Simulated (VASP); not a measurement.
In3Se, 4 atoms in the cell. The typed cell holds 4 atoms: a = 4.409 Å, b = 5.188 Å, c = 5.185 Å, α = 79.30°, β = 85.17°, γ = 94.83°. 

* Program: VASP 6.6.1
* Task: single point
* Functional: PBE
* Potentials or basis: VASP PAW PBE potentials, release 64 (In_d, Se)
* Cutoff: 520 eV
* k mesh: 4 × 4 × 4
* Occupations: gaussian, width 0.1 eV
* Spin: no spin polarisation
* Dipole correction: no
* Further INCAR settings: ALGO = Normal; EDIFF = 1e-06; NBANDS = 30

Potentials or basis: VASP PAW PBE potentials, release 64 (In_d, Se).

The run is started by

```sh
$ cat potpaw_PBE.64/In_d/POTCAR potpaw_PBE.64/Se/POTCAR > POTCAR
$ mpirun -np 1 vasp_std > vasp.out
```

Hardware: 1 thread of Intel Xeon 8259CL (shared host).

Problem. How long does it take, and how much memory?

Solution. Wall time 2.2 min on 1 thread of Intel Xeon 8259CL (shared host), peak memory 0.28 GiB. Counts: scf iterations 13, k points 36.
